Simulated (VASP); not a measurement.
Write the native input for VASP 6.6.1 that does the following.

* Task: single point
* Functional: PBE
* Potentials or basis: VASP PAW PBE potentials, release 64 (Ir)
* Cutoff: 500 eV
* k mesh: 15 × 15 × 15
* Occupations: fermi-dirac, width 0.03 eV
* Spin: collinear spin
* Starting moments: [1.4] μB
* Fixed moment: 1.4 μB
* Dipole correction: no
* Further INCAR settings: ALGO = Normal; EDIFF = 1e-06; NBANDS = 14

The structure of Ir lies in POSCAR:

```
Ir
1.0
    0.0000000000      1.9156000000      1.9156000000
    1.9156000000      0.0000000000      1.9156000000
    1.9156000000      1.9156000000      0.0000000000
Ir
1
Direct
    0.0000000000      0.0000000000      0.0000000000
```

These files were run (other wordings do the same):

INCAR

```
SYSTEM = Ir
PREC     = Accurate       ! precision mode
ENCUT    = 500            ! plane-wave cutoff, eV
EDIFF    = 1E-6           ! SCF threshold, eV
ISMEAR   = -1             ! smearing method
SIGMA    = 0.03           ! smearing width, eV
LREAL    = .False.        ! projectors in reciprocal space
LASPH    = .True.         ! aspherical terms in the spheres
NELM     = 200            ! most SCF steps
ALGO     = Normal         ! electronic algorithm
ISIF     = 2              ! what is computed and relaxed
LWAVE    = .False.        ! write WAVECAR
LCHARG   = .True.         ! write CHGCAR
ISPIN    = 2              ! spin polarisation
MAGMOM   = 1.4            ! initial moments
LORBIT   = 11             ! projections on sites
NUPDOWN  = 1.4            ! fixed moment
LMAXMIX  = 4              ! l up to which the mixer works
GGA      = PE             ! functional
LELF     = .True.         ! ELF
LVHAR    = .True.       
NBANDS   = 14             ! bands
GGA_COMPAT= .False.
```

KPOINTS

```
Automatic mesh
0
Gamma
  15 15 15
  0 0 0
```

Potentials or basis: VASP PAW PBE potentials, release 64 (Ir).

The run is started by

```bash
$ cat potpaw_PBE.64/Ir/POTCAR > POTCAR
$ mpirun -np 1 vasp_std > vasp.out
```

It gave:

* Pressure: 32.0 GPa
* Net moment: 1.40 μB per cell
* Site moments: Ir +1.37 μB
* Valence electrons inside the program's atomic spheres: Ir 8.44

Caveat: the cell stands under pressure; the total moment is fixed, so each spin has its own Fermi level and the state may be an excited one.

Run time: 42 s on 1 thread of Intel(R) Xeon(R) Processor (Emerald Rapids), with other jobs on the host, peak memory 0.16 GiB.
